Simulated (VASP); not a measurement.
# ZrS2 in VASP: single point with PBE+D4

Aim: the single point of ZrS2 with PBE+D4.

Program: VASP 6.6.1. These are calculated values, not measurements. Logs are shortened: lines on timing, memory, paths and dates and some standing lists are left out, and cuts for length are marked.

**1. The cell of the first run**

The cell holds a slab with vacuum, 3 atoms: a = 3.641 Å, b = 3.641 Å, c = 23.980 Å, α = 90.00°, β = 90.00°, γ = 120.00°.

**2. Single point, PBE+D4**

The input, INCAR:

```
  ALGO = Normal
  DIPOL = 0.5 0.5 0.624
  EDIFF = 1E-6
  ENCUT = 400
  GGA = PE
  GGA_COMPAT = False
  IDIPOL = 3
  ISIF = 2
  ISMEAR = 0
  IVDW = 13
  LASPH = True
  LCHARG = False
  LDIPOL = True
  LREAL = False
  LWAVE = False
  NBANDS = 19
  NELM = 120
  NELMDL = -8
  PREC = Accurate
  SIGMA = 0.04
```

The input, KPOINTS:

```
k-points
0
Gamma
  12 12 1
```

The input, POSCAR:

```
ZrS2
1.0
    3.6412541697      0.0000000000      0.0000000000
   -1.8206270848      3.1534186126      0.0000000000
    0.0000000000      0.0000000000     23.9800000000
S Zr
2 1
Direct
    0.3333333333      0.6666666667      0.5627254259
    0.0000000000      0.0000000000      0.6844666177
    0.6666666667      0.3333333333      0.6235791130
```

Potentials or basis: VASP PAW PBE potentials, release 64 (S, Zr_sv).

The run is started by

```bash
cat potpaw_PBE.64/S/POTCAR potpaw_PBE.64/Zr_sv/POTCAR > POTCAR
mpirun -np 1 vasp_std > vasp.out
```

OUTCAR:

```text
EDIFF = 1E-6
   ENCUT = 400
   GGA = PE
   ISIF = 2
   ISMEAR = 0
   IVDW = 13
   LASPH = True
   LREAL = False
   NELM = 120
   NELMDL = -8
   PREC = Accurate

 ion  position               nearest neighbor table
   1  0.333  0.667  0.563-   3 2.56   3 2.56   3 2.56
   2  0.000  0.000  0.684-   3 2.56   3 2.56   3 2.56
   3  0.667  0.333  0.624-   1 2.56   1 2.56   1 2.56   2 2.56   2 2.56   2 2.56

  LATTYP: Found a hexagonal cell.
 ALAT       =     3.6412541697
 C/A-ratio  =     6.5856429907

  Lattice vectors:

 A1 = (   3.6412541697,   0.0000000000,   0.0000000000)
 A2 = (  -1.8206270848,   3.1534186126,   0.0000000000)
 A3 = (   0.0000000000,   0.0000000000,  23.9800000000)

Analysis of symmetry for initial positions (statically):
=====================================================================
 Subroutine PRICEL returns:
 Original cell was already a primitive cell.

 Routine SETGRP: Setting up the symmetry group for a
 hexagonal supercell.

 Subroutine GETGRP returns: Found  6 space group operations
 (whereof  6 operations were pure point group operations)
 out of a pool of 24 trial point group operations.

The static configuration has the point symmetry C_3v.

Analysis of symmetry for dynamics (positions and initial velocities):
=====================================================================
 Subroutine PRICEL returns:
 Original cell was already a primitive cell.

 Routine SETGRP: Setting up the symmetry group for a
 hexagonal supercell.

 Subroutine GETGRP returns: Found  6 space group operations
 (whereof  6 operations were pure point group operations)
 out of a pool of 24 trial point group operations.

The dynamic configuration has the point symmetry C_3v.

 Subroutine INISYM returns: Found  6 space group operations
 (whereof  6 operations are pure point group operations),
 and found     1 'primitive' translations

----------------------------------------------------------------------------------------

                                     Primitive cell

  volume of cell :     275.3479

  direct lattice vectors                    reciprocal lattice vectors
     3.641254170  0.000000000  0.000000000     0.274630650  0.158558080  0.000000000
    -1.820627085  3.153418613  0.000000000     0.000000000  0.317116160  0.000000000
     0.000000000  0.000000000 23.980000000     0.000000000  0.000000000  0.041701418

  length of vectors
     3.641254170  3.641254170 23.980000000     0.317116160  0.317116160  0.041701418

[... 84 lines left out ...]
   POTIM  = 0.5000    time-step for ionic-motion
   TEBEG  =    0.0;   TEEND  =   0.0 temperature during run
   PSTRESS=    0.0 pullay stress
   NELECT =      24.0000    total number of electrons
   NUPDOWN=      -1.0000    fix difference up-down
   EMIN   =  10.00;   EMAX   =-10.00  energy-range for DOS
   EFERMI =   0.00;   METHOD = LEGACY
   ISMEAR =     0;   SIGMA  =   0.04  broadening in eV -4-tet -1-fermi 0-gaus
   EFERMI_NEDOS =   21; number of points for ismear=-14 and -15
   IALGO  =     38    algorithm
   IMIX   =      4    mixing-type and parameters
     AMIX     =   0.40;   BMIX     =  1.00
     AMIX_MAG =   1.60;   BMIX_MAG =  1.00
  volume/ion in A,a.u.               =      91.78       619.38
  Fermi-wavevector in a.u.,A,eV,Ry     =   0.725857  1.371672  7.168488  0.526869
  Thomas-Fermi vector in A             =   1.816685
   LORBIT       =      0    0 simple, 1 ext, 2 COOP (PROOUT), +10 PAW based schemes
   GGA     = PE    functional components
   LHFCALC =     F    Hartree Fock is set to
   AEXX    =    0.0000 exact exchange contribution
   IVDW    =    13    specifies the selected vdW correction
   LEPSILON=     F    determine dielectric tensor
   LRPA    =     F    only Hartree local field effects (RPA)
 non-spin polarized calculation
 Gauss-broadening in eV      SIGMA  =   0.04
  energy-cutoff  :      400.00
  volume of cell :      275.35
 maximum number of plane-waves:      5052
 NGX is ok and might be reduce to    24
   NGX = 11   NGY = 11   NGZ = 79

 dipolmoment           0.000000      0.000000     -0.000001 electrons x Angstroem

 number of electron      24.0000010 magnetization

 dipolmoment           0.000000      0.000000      0.000164 electrons x Angstroem

 Free energy of the ion-electron system (eV)
  ---------------------------------------------------
  ext. energy  EPLUGINS =         0.00000000
  ---------------------------------------------------
  free energy    TOTEN  =       -21.42304663 eV

  energy without entropy =      -21.42304663  energy(sigma->0) =      -21.42304663

 E-fermi :  -3.3473     XC(G=0):  -2.7706

 val. band max:       -3.6829968236   @ k =   0.0000   0.0000   0.0000
 cond. band min:      -2.5977909179   @ k =   0.5000   0.0000   0.0000
 fundamental gap:      1.0852059057
 Fermi energy:        -3.3472668419

 k-point     1 :       0.0000    0.0000    0.0000
  band No.  band energies     occupation
      1     -52.5308      2.00000
      2     -30.6017      2.00000
      3     -30.4395      2.00000
      4     -30.4395      2.00000
      5     -16.1421      2.00000
      6     -14.9890      2.00000
[... 395 lines left out ...]
      6     -14.9529      2.00000
[... 11 lines left out ...]
     18       4.9289      0.00000
     19       5.4146      0.00000

------------------------ aborting loop because EDIFF is reached ----------------------------------------

 vacuum level on the upper side and lower side of the slab       (xc-potential included)        -0.082        -0.083

  DFT-D4 for vdW energy calculation

  Edisp (eV):   -0.60569

  FORCE on cell =-STRESS in cart. coord.  units (eV):
  Direction    XX          YY          ZZ          XY          YZ          ZX
  --------------------------------------------------------------------------------------
  -------------------------------------------------------------------------------------
  Total       0.26992     0.26992     0.00541     0.00000     0.00000    -0.00000
  in kB       1.57061     1.57061     0.03150     0.00000     0.00000    -0.00000
  external pressure =        1.06 kB  Pullay stress =        0.00 kB

 VOLUME and BASIS-vectors are now :
 -----------------------------------------------------------------------------
  energy-cutoff  :      400.00
  volume of cell :      275.35
      direct lattice vectors                 reciprocal lattice vectors
     3.641254170  0.000000000  0.000000000     0.274630650  0.158558080  0.000000000
    -1.820627085  3.153418613  0.000000000     0.000000000  0.317116160  0.000000000
     0.000000000  0.000000000 23.980000000     0.000000000  0.000000000  0.041701418

 POSITION                                       TOTAL-FORCE (eV/Angst)
 -----------------------------------------------------------------------------------
     -0.00000      2.10228     13.49416        -0.000000      0.000000     -0.017519
      0.00000      0.00000     16.41351         0.000000     -0.000000      0.010821
      1.82063      1.05114     14.95343        -0.000000      0.000000      0.006698
 -----------------------------------------------------------------------------------
    total drift:                               -0.000000      0.000000     -0.000254

  FREE ENERGIE OF THE ION-ELECTRON SYSTEM (eV)
  ---------------------------------------------------
  free  energy   TOTEN  =       -22.0287347810 eV

  energy  without entropy=      -22.0287347810  energy(sigma->0) =      -22.02873478

 vacuum level on the upper side and lower side of the slab         2.604         2.601
```

stdout:

```text
POSCAR found type information on POSCAR S Zr
 POSCAR found :  2 types and       3 ions
 scaLAPACK will be used
 LDA part: xc-table for (Slater+PW92), standard interpolation
 POSCAR, INCAR and KPOINTS ok, starting setup
 FFT: planning ... GRIDC
 FFT: planning ... GRID_SOFT
 FFT: planning ... GRID
 WAVECAR not read
 entering main loop
```

It took 77 s on 1 thread of Intel Xeon (Emerald Rapids), shared host; peak memory 0.31 GiB.

What came out:

| Quantity | Value |
| --- | --- |
| Free energy | -22.0287 eV |
| Largest force | 0.018 eV/Å |
| Band gap on the k mesh | 1.09 eV (least direct gap 1.69 eV) |
| Dispersion energy per atom | -0.202 eV |

Forces on the atoms (eV/Å):
```
S    0.000  0.000 -0.018
S    0.000  0.000  0.011
Zr   0.000  0.000  0.007
```

Levels at points of the mesh, in eV from the valence-band top:
```csv
k point,band 8,band 9,band 10,band 11,band 12,band 13,band 14,band 15,band 16,band 17
"(0.00, 0.00, 0.00)",-2.62,-2.62,-0.90,0.00,0.00,1.68,1.68,2.56,5.24,5.24
"(0.50, 0.00, 0.00)",-2.78,-2.42,-2.32,-1.20,-0.93,1.09,3.46,3.79,5.63,6.34
```
